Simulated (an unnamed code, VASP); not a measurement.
BaCrPtC6N6 in VASP and in the unnamed code

```
Ba Cr Pt C N
1.0
     0.00000    5.11554    5.11554
     5.11554    0.00000    5.11554
     5.11554    5.11554    0.00000
Ba Cr Pt C N
1 1 1 6 6
Direct
  0.25000 0.25000 0.25000
  0.50000 0.50000 0.50000
  0.00000 0.00000 0.00000
  0.80335 0.19665 0.19665
  0.80335 0.19665 0.80335
  0.80335 0.80335 0.19665
  0.19665 0.80335 0.80335
  0.19665 0.80335 0.19665
  0.19665 0.19665 0.80335
  0.68785 0.31215 0.31215
  0.68785 0.31215 0.68785
  0.68785 0.68785 0.31215
  0.31215 0.68785 0.68785
  0.31215 0.68785 0.31215
  0.31215 0.31215 0.68785
```

Alike in both runs: functional PBE; k mesh 6 × 6 × 6; occupations gaussian, width 0.02 eV; no spin polarisation.

The unnamed code relaxed the structure, and its values are those at the end. VASP's run is a single point on that final structure, the one shown.

|  | VASP | unnamed code |
| --- | --- | --- |
| version | VASP 6.6.1 | unnamed code |
| potentials or method | VASP PAW PBE potentials, release 64 (Ba_sv, Cr_pv, Pt, C, N) | scalar-relativistic, plane waves, PAW |
| plane-wave cutoff (eV) | 520 | 420 |
| valence electrons in the cell | 86 | 96 |

```csv
,VASP,unnamed code,unnamed code less VASP
gap on the k mesh at the Fermi level (eV),0.51,0.54,+0.027
least direct gap on the mesh (eV),0.75,0.78,+0.027
pressure (GPa),0.3,0.0,-0.35
rms of the force components (eV/Å),0.167,0.003,-0.1639
```

One of these differences is far larger than is usual between the two programs; its cause wasn't traced. With one functional, cell and mesh, what is left measures potentials, basis and numerics. VASP's potentials hold 86 valence electrons a cell and the unnamed code's 96, so a difference there can come from the potentials and not from the codes. The unnamed code's warnings: xc potential rough in thin density.

Neither program's run includes spin-orbit coupling. Noted on VASP's run: the standard files for N, O and F lose accuracy on very short bonds.

How long it took:

|  | VASP | unnamed code |
| --- | --- | --- |
| wall time | not given | 59 s |
| run on | 1 core | 4 threads |
| processor | Intel Xeon 6975P-C (Granite Rapids) | Intel Xeon at 2.5 GHz (Skylake/Cascade Lake) |
| launch command | `mpirun -np 1 vasp_std > vasp.out` | `dft run input.yaml --threads 4 --pin off --max-ram 8192MiB --backend cpu --events-out ev --progress --plain --runs-dir out` |

Each run was timed once on a shared host, so it is rough. The unnamed code's time covers its whole relaxation, of 3 steps. The unnamed code was a development build.
